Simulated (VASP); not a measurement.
# ScSn7O15 (a cell with a defect) in VASP: single point with r2SCAN

Aim: the single point of ScSn7O15 (a cell with a defect) with r2SCAN.

Everything below comes from runs of VASP 6.6.1. Logs are shortened: lines on timing, memory, paths and dates and some standing lists are left out, and cuts for length are marked.

## (1) The cell of the first run

The cell holds a defect, 23 atoms: a = 6.827 Å, b = 6.827 Å, c = 6.476 Å, α = 90.00°, β = 90.00°, γ = 90.00°.

## (2) Single point, r2SCAN

Contents of POSCAR:

```
ScSn7O15
1.0
    4.8274600320      4.8274600320      0.0000000000
   -4.8274600320      4.8274600320      0.0000000000
    0.0000000000      0.0000000000      6.4759066843
Sn O Sc
7 15 1
Direct
    0.0180285926      0.4990699419      0.2333414647
    0.5025246882      0.0000984153      0.2502156418
   -0.0023638979     -0.0004274462      0.0006570658
    0.5163671196      0.4999415115      0.0001387455
    0.0183773467      0.4996162333      0.7687945452
    0.5030425927     -0.0003885008      0.7505836433
    0.0004322516     -0.0001478700      0.5006106063
   -0.0026141939      0.8001676710      0.2530168564
    0.5126257284      0.3089046997      0.2543701662
   -0.0080227674      0.1984704706      0.2532137851
    0.5063380059      0.6914205476      0.2531641732
    0.3018859602      0.0027215396     -0.0000870632
    0.8193408205      0.5030882977      0.0008029087
    0.2108103105      0.4955773798      0.0012383842
    0.6962733141     -0.0024509308      0.0008354056
   -0.0032387754      0.8002845587      0.7478618384
    0.5134482429      0.3086831570      0.7467766287
   -0.0087439693      0.1989992083      0.7483741114
    0.5071618631      0.6907156097      0.7462668734
    0.3047361316      0.0038597164      0.5005874752
    0.1602389963      0.4976464099      0.5012678522
    0.6971554593     -0.0045996804      0.5004337182
    0.4626866214      0.4995505326      0.4995315659
```

Contents of INCAR.step1:

```
ALGO     = Normal         # electronic algorithm
EDIFF    = 1E-5           # SCF threshold, eV
ENCUT    = 580            # plane-wave cutoff, eV
GGA      = PE             # functional
GGA_COMPAT= False        
ISMEAR   = -1             # smearing method
LASPH    = True           # aspherical terms in the spheres
LCHARG   = False          # write CHGCAR
LREAL    = False          # projectors in reciprocal space
LWAVE    = True           # write WAVECAR
NBANDS   = 116            # bands
NELECT   = 198.0        
NELM     = 120            # most SCF steps
PREC     = Accurate       # precision mode
SIGMA    = 0.01           # smearing width, eV
```

Contents of INCAR.step2:

```
ALGO     = Normal         # electronic algorithm
EDIFF    = 1E-6           # SCF threshold, eV
ENCUT    = 580            # plane-wave cutoff, eV
GGA_COMPAT= False        
ISIF     = 2              # what is computed and relaxed
ISMEAR   = -1             # smearing method
ISTART   = 1            
LASPH    = True           # aspherical terms in the spheres
LCHARG   = False          # write CHGCAR
LMIXTAU  = True         
LREAL    = False          # projectors in reciprocal space
LWAVE    = False          # write WAVECAR
METAGGA  = R2SCAN         # meta-GGA
NBANDS   = 116            # bands
NELECT   = 198.0        
NELM     = 120            # most SCF steps
PREC     = Accurate       # precision mode
SIGMA    = 0.01           # smearing width, eV
```

Contents of KPOINTS:

```
Automatic mesh
0
Gamma
  1 1 1
  0.25 0.25 0.25
```

Potentials or basis: VASP PAW PBE potentials, release 64 (Sn_d, O, Sc_sv).

Started as:

```sh
$ cat potpaw_PBE.64/Sn_d/POTCAR potpaw_PBE.64/O/POTCAR potpaw_PBE.64/Sc_sv/POTCAR > POTCAR
$ cp INCAR.step1 INCAR
$ mpirun -np 1 vasp_std > vasp.out
$ cp INCAR.step2 INCAR
$ mpirun -np 1 vasp_std > vasp.out
```

OUTCAR:

```text
EDIFF = 1E-6
   ENCUT = 580
   ISIF = 2
   ISMEAR = -1
   ISTART = 1
   LASPH = True
   LREAL = False
   METAGGA = R2SCAN
   NELECT = 198.0
   NELM = 120
   PREC = Accurate

 ion  position               nearest neighbor table
   1  0.018  0.499  0.233-  21 1.99  14 2.00  13 2.03  10 2.06   8 2.06   5 3.01   5 3.47  23 3.49
                             4 3.72   3 3.73   3 3.74   4 3.74
   2  0.503  0.000  0.250-  15 2.09  22 2.10  11 2.11   9 2.11  20 2.11  12 2.12   6 3.24   6 3.24
                             3 3.75
   3  0.998  1.000  0.001-  15 2.06  12 2.08  10 2.13   8 2.13  18 2.13  16 2.13   7 3.24   7 3.24
                             1 3.73   5 3.73   5 3.73   1 3.74   6 3.74   2 3.75
   4  0.516  0.500  0.000-  13 2.07  14 2.09  17 2.10  11 2.10  19 2.10   9 2.10  23 3.25  23 3.26
                             5 3.72   1 3.72   5 3.74   1 3.74
   5  0.018  0.500  0.769-  21 1.98  14 2.00  13 2.03  16 2.06  18 2.06   1 3.01   1 3.47  23 3.50
                             4 3.72   3 3.73   3 3.73   4 3.74
   6  0.503  1.000  0.751-  15 2.09  22 2.09  19 2.11  20 2.11  17 2.11  12 2.12   2 3.24   2 3.24
                             3 3.74
   7  0.000  1.000  0.501-  22 2.07  20 2.08  10 2.10  16 2.10  18 2.10   8 2.10   3 3.24   3 3.24

   8  0.997  0.800  0.253-   1 2.06   7 2.10   3 2.13
   9  0.513  0.309  0.254-  23 2.08   4 2.10   2 2.11
  10  0.992  0.198  0.253-   1 2.06   7 2.10   3 2.13
  11  0.506  0.691  0.253-  23 2.09   4 2.10   2 2.11
  12  0.302  0.003  1.000-   3 2.08   6 2.12   2 2.12
  13  0.819  0.503  0.001-   5 2.03   1 2.03   4 2.07
  14  0.211  0.496  0.001-   1 2.00   5 2.00   4 2.09
  15  0.696  0.998  0.001-   3 2.06   2 2.09   6 2.09
  16  0.997  0.800  0.748-   5 2.06   7 2.10   3 2.13
  17  0.513  0.309  0.747-  23 2.09   4 2.10   6 2.11
  18  0.991  0.199  0.748-   5 2.06   7 2.10   3 2.13
  19  0.507  0.691  0.746-  23 2.09   4 2.10   6 2.11
  20  0.305  0.004  0.501-   7 2.08   2 2.11   6 2.11
  21  0.160  0.498  0.501-   5 1.98   1 1.99  23 2.06
  22  0.697  0.995  0.500-   7 2.07   6 2.09   2 2.10
  23  0.463  0.500  0.500-  21 2.06   9 2.08  19 2.09  11 2.09  17 2.09   4 3.25   4 3.26   1 3.49
                             5 3.50

  LATTYP: Found a simple tetragonal cell.
 ALAT       =     6.8270594491
 C/A-ratio  =     0.9485645661

  Lattice vectors:

 A1 = (   4.8274600320,   4.8274600320,   0.0000000000)
 A2 = (  -4.8274600320,   4.8274600320,   0.0000000000)
 A3 = (   0.0000000000,   0.0000000000,   6.4759066843)

Analysis of symmetry for initial positions (statically):
=====================================================================
 Subroutine PRICEL returns:
 Original cell was already a primitive cell.

 Routine SETGRP: Setting up the symmetry group for a
 simple tetragonal supercell.

 Subroutine GETGRP returns: Found  1 space group operations
 (whereof  1 operations were pure point group operations)
 out of a pool of 16 trial point group operations.

The static configuration has the point symmetry C_1 .

Analysis of symmetry for dynamics (positions and initial velocities):
=====================================================================
 Subroutine PRICEL returns:
 Original cell was already a primitive cell.

 Routine SETGRP: Setting up the symmetry group for a
 simple tetragonal supercell.

 Subroutine GETGRP returns: Found  1 space group operations
 (whereof  1 operations were pure point group operations)
 out of a pool of 16 trial point group operations.

The dynamic configuration has the point symmetry C_1 .

 Subroutine INISYM returns: Found  1 space group operations
 (whereof  1 operations are pure point group operations),
 and found     1 'primitive' translations

----------------------------------------------------------------------------------------

                                     Primitive cell

  volume of cell :     301.8339

  direct lattice vectors                    reciprocal lattice vectors
     4.827460032  4.827460032  0.000000000     0.103574136  0.103574136  0.000000000
    -4.827460032  4.827460032  0.000000000    -0.103574136  0.103574136  0.000000000
     0.000000000  0.000000000  6.475906684     0.000000000  0.000000000  0.154418531

  length of vectors
     6.827059449  6.827059449  6.475906684     0.146475947  0.146475947  0.154418531

  position of ions in fractional coordinates (direct lattice)
     0.018028593  0.499069942  0.233341465
     0.502524688  0.000098415  0.250215642
     0.997636102  0.999572554  0.000657066
     0.516367120  0.499941511  0.000138746
     0.018377347  0.499616233  0.768794545
     0.503042593  0.999611499  0.750583643
[... 15 lines left out ...]
     0.697155459  0.995400320  0.500433718
     0.462686621  0.499550533  0.499531566

  ion indices of the primitive-cell ions
   primitive index   ion index
                 1           1
                 2           2
                 3           3
                 4           4
                 5           5
                 6           6
[... 15 lines left out ...]
                22          22
                23          23

----------------------------------------------------------------------------------------

 KPOINTS: Automatic mesh

Automatic generation of k-mesh.
 Grid dimensions read from file:
 generate k-points for:    1    1    1

 Generating k-lattice:

  Cartesian coordinates                     Fractional coordinates (reciprocal lattice)
     0.103574136  0.103574136  0.000000000     1.000000000  0.000000000  0.000000000
    -0.103574136  0.103574136  0.000000000     0.000000000  1.000000000  0.000000000
     0.000000000  0.000000000  0.154418531     0.000000000  0.000000000  1.000000000

  Length of vectors
     0.146475947  0.146475947  0.154418531

  Shift w.r.t. Gamma in fractional coordinates (k-lattice)
     0.250000000  0.250000000  0.250000000

 Subroutine IBZKPT returns following result:
 ===========================================

 Found      4 irreducible k-points:

 Following reciprocal coordinates:
            Coordinates               Weight
  0.250000  0.250000  0.250000      2.000000
 -0.250000  0.250000  0.250000      2.000000
 -0.250000 -0.250000  0.250000      2.000000
  0.250000 -0.250000  0.250000      2.000000
   k-points           NKPTS =      4   k-points in BZ     NKDIM =      4   number of bands    NBANDS=    116
   number of dos      NEDOS =    301   number of ions     NIONS =     23
   total plane-waves  NPLWV = 157464
   dimension x,y,z NGX =    54 NGY =   54 NGZ =   54
   dimension x,y,z NGXF=   108 NGYF=  108 NGZF=  108
   ions per type =               7  15   1
   NGX,Y,Z   is equivalent  to a cutoff of  13.15, 13.15, 13.86 a.u.
   NGXF,Y,Z  is equivalent  to a cutoff of  26.30, 26.30, 27.73 a.u.
 SYSTEM =  unknown system
   PREC   = accura    normal or accurate (medium, high low for compatibility)
   ISTART =      1    job   : 0-new  1-cont  2-samecut
   ICHARG =      0    charge: 1-file 2-atom 10-const
   ISPIN  =      1    spin polarized calculation?
   LNONCOLLINEAR =      F non collinear calculations
   LSORBIT =      F    spin-orbit coupling
   LASPH  =      T    aspherical Exc in radial PAW
   ENCUT  =  580.0 eV  42.63 Ry    6.53 a.u.  13.41 13.41 12.72*2*pi/ulx,y,z
   NELM   =    120;   NELMIN=  2; NELMDL=  0     # of ELM steps
   EDIFF  = 0.1E-05   stopping-criterion for ELM
   LREAL  =      F    real-space projection
   EDIFFG = 0.1E-04   stopping-criterion for IOM
   NSW    =      0    number of steps for IOM
   IBRION =     -1    ionic relax: 0-MD 1-quasi-New 2-CG
   NFREE  =      0    steps in history (QN), initial steepest desc. (CG)
   ISIF   =      2    stress and relaxation
   ISYM   =      2    0-nonsym 1-usesym 2-fastsym
   POTIM  = 0.5000    time-step for ionic-motion
   TEBEG  =    0.0;   TEEND  =   0.0 temperature during run
   PSTRESS=    0.0 pullay stress
   NELECT =     198.0000    total number of electrons
   NUPDOWN=      -1.0000    fix difference up-down
   EMIN   =  10.00;   EMAX   =-10.00  energy-range for DOS
   EFERMI =   0.00;   METHOD = LEGACY
   ISMEAR =    -1;   SIGMA  =   0.01  broadening in eV -4-tet -1-fermi 0-gaus
   EFERMI_NEDOS =   21; number of points for ismear=-14 and -15
   IALGO  =     38    algorithm
   IMIX   =      4    mixing-type and parameters
     AMIX     =   0.40;   BMIX     =  1.00
     AMIX_MAG =   1.60;   BMIX_MAG =  1.00
  volume/ion in A,a.u.               =      13.12        88.56
  Fermi-wavevector in a.u.,A,eV,Ry     =   1.422462  2.688063 27.529991  2.023397
  Thomas-Fermi vector in A             =   2.543163
   LORBIT       =      0    0 simple, 1 ext, 2 COOP (PROOUT), +10 PAW based schemes
   METAGGA = R2SCAN    functional components
   LHFCALC =     F    Hartree Fock is set to
   AEXX    =    0.0000 exact exchange contribution
   IVDW    =     0    specifies the selected vdW correction
   LEPSILON=     F    determine dielectric tensor
   LRPA    =     F    only Hartree local field effects (RPA)
 non-spin polarized calculation
  energy-cutoff  :      580.00
  volume of cell :      301.83
 maximum number of plane-waves:      9557
 NGX is ok and might be reduce to    54

 number of electron     198.0000052 magnetization

 Free energy of the ion-electron system (eV)
  ---------------------------------------------------
  ext. energy  EPLUGINS =         0.00000000
  ---------------------------------------------------
  free energy    TOTEN  =      -325.53554103 eV

  energy without entropy =     -325.53554103  energy(sigma->0) =     -325.53554103

 E-fermi :   4.6321     XC(G=0): -11.3864

 val. band max:        4.3472414720   @ k =   0.2500  -0.2500   0.2500
 cond. band min:       6.8215192466   @ k =   0.2500  -0.2500   0.2500
 fundamental gap:      2.4742777746
 Fermi energy:         4.6321279883

 k-point     1 :       0.2500    0.2500    0.2500
  band No.  band energies     occupation
      1     -44.8642      2.00000
      2     -22.7433      2.00000
      3     -22.5975      2.00000
      4     -22.5298      2.00000
      5     -17.8629      2.00000
      6     -17.6068      2.00000
[... 103 lines left out ...]
    110      11.1189      0.00000
    111      11.6016      0.00000
[... 340 lines left out ...]
    110      11.1204      0.00000
    111      11.5959      0.00000
 [bands above 111 left out]

------------------------ aborting loop because EDIFF is reached ----------------------------------------

  FORCE on cell =-STRESS in cart. coord.  units (eV):
  Direction    XX          YY          ZZ          XY          YZ          ZX
  --------------------------------------------------------------------------------------
  -------------------------------------------------------------------------------------
  Total      -23.7815562    -23.5638313    -14.6708428      7.8990561     -0.0338881     -0.0608036
  in kB     -126.2359059   -125.0801912    -77.8749348     41.9293208     -0.1798827     -0.3227541
  external PRESSURE =    -109.7303440 kB  Pullay stress =       0.0000000 kB

 VOLUME and BASIS-vectors are now :
 -----------------------------------------------------------------------------
  energy-cutoff  :      580.00
  volume of cell :      301.83
      direct lattice vectors                 reciprocal lattice vectors
     4.827460032  4.827460032  0.000000000     0.103574136  0.103574136  0.000000000
    -4.827460032  4.827460032  0.000000000    -0.103574136  0.103574136  0.000000000
     0.000000000  0.000000000  6.475906684     0.000000000  0.000000000  0.154418531

 POSITION                                       TOTAL-FORCE (eV/Angst)
 -----------------------------------------------------------------------------------
     -2.32221      2.49627      1.51110         0.082243      0.101446     -0.135148
      2.42544      2.42639      1.62037         0.024013      0.022196      0.034460
     -0.00935      9.64144      0.00426        -0.017026     -0.024947     -0.024618
      0.07929      4.90619      0.00090        -0.009015     -0.029079     -0.020286
     -2.32316      2.50059      4.97864         0.096717      0.050332      0.145608
     -2.39717      7.25400      4.86071         0.002126      0.043718     -0.029983
[... 15 lines left out ...]
     -1.43977      8.17075      3.24076        -0.032254      0.036137     -0.017457
     -0.17796      4.64516      3.23492         0.023149      0.001011      0.079020
 -----------------------------------------------------------------------------------
    total drift:                                0.001385      0.002156      0.004936

  FREE ENERGIE OF THE ION-ELECTRON SYSTEM (eV)
  ---------------------------------------------------
  free  energy   TOTEN  =      -325.5355410270 eV

  energy  without entropy=     -325.5355410270  energy(sigma->0) =     -325.53554103
```

It took 23 min on 1 thread of Intel Xeon 8481C, shared host; peak memory 0.49 GiB.

What came out:

* Free energy: -325.5355 eV
* Largest force: 0.320 eV/Å

Forces in eV/Å, atoms in the order of the input:
```
Sn   0.082  0.101 -0.135
Sn   0.024  0.022  0.034
Sn  -0.017 -0.025 -0.025
Sn  -0.009 -0.029 -0.020
Sn   0.097  0.050  0.146
Sn   0.002  0.044 -0.030
Sn  -0.015 -0.030  0.021
O   -0.002  0.015  0.006
O    0.109 -0.127 -0.248
O    0.018  0.057 -0.022
O   -0.087  0.105 -0.203
O    0.017 -0.019  0.028
O    0.052  0.017  0.022
O   -0.050 -0.012 -0.023
O   -0.004 -0.007 -0.016
O   -0.004  0.028  0.030
O    0.072 -0.135  0.188
O    0.059  0.038  0.004
O   -0.125  0.128  0.254
O    0.014 -0.041 -0.006
O   -0.225 -0.217 -0.066
O   -0.032  0.036 -0.017
Sc   0.023  0.001  0.079
```

Caveat: the cell carries a net charge on a neutralising background, which shifts energy and pressure; the cell is charged against a uniform background, so pressure and absolute levels hang on convention; the PAW data sets were made with another functional, which shifts forces and pressure a little; spin-orbit coupling is left out, which moves the levels of the heavy elements.
